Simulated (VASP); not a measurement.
Write the native input for VASP 6.6.1 that does the following.

```yaml
Task: single point
Functional: PBE
Potentials_or_basis: VASP PAW PBE potentials, release 64 (Eu, Mn_pv)
Cutoff: 520 eV
k_mesh: 8 × 8 × 8
Occupations: gaussian, width 0.05 eV
Spin: collinear spin, ferrimagnetic start
Starting_moments: "[7.19, -3.77, -3.77, -3.77] μB"
Dipole_correction: no
Further_INCAR_settings: ALGO = Fast; EDIFF = 1e-06; NBANDS = 40
```

The structure of EuMn3 lies in POSCAR:

```
EuMn3
1.0
    4.1263427890      0.0000000000      0.0000000000
    0.0000000000      4.1263427890      0.0000000000
    0.0000000000      0.0000000000      4.1263427890
Eu Mn
1 3
Direct
    0.0000000000      0.0000000000      0.0000000000
    0.0000000000      0.5000000000      0.5000000000
    0.5000000000      0.5000000000      0.0000000000
    0.5000000000      0.0000000000      0.5000000000
```

One way to write it, as run:

INCAR

```
PREC = Accurate ; ENCUT = 520
EDIFF = 1E-6 ; ISMEAR = 0
SIGMA = 0.05 ; LREAL = F
LASPH = T ; NELM = 150
ALGO = Fast ; ISIF = 2
LWAVE = F ; LCHARG = T
ISPIN = 2 ; MAGMOM = 7.19 -3.77 -3.77 -3.77
LORBIT = 11 ; LMAXMIX = 6
GGA = PE ; LELF = T
LVHAR = T ; NBANDS = 40
```

KPOINTS

```
regular mesh
0
Gamma
  8 8 8
```

Potentials or basis: VASP PAW PBE potentials, release 64 (Eu, Mn_pv).

Run with:

```console
$ cat potpaw_PBE.64/Eu/POTCAR potpaw_PBE.64/Mn_pv/POTCAR > POTCAR
$ mpirun -np 1 vasp_std > vasp.out
```

Results of the run:

The pressure is 0.1 GPa. The net moment is -3.59 μB per cell, the site moments are Eu +6.46; Mn -3.37 μB and the valence electrons inside the program's atomic spheres are Eu 14.91; Mn 11.53.

Wall time 8.6 min on 1 thread of AMD EPYC 9R45 96-Core Processor (Zen 5), on a shared host, peak memory 0.29 GiB.
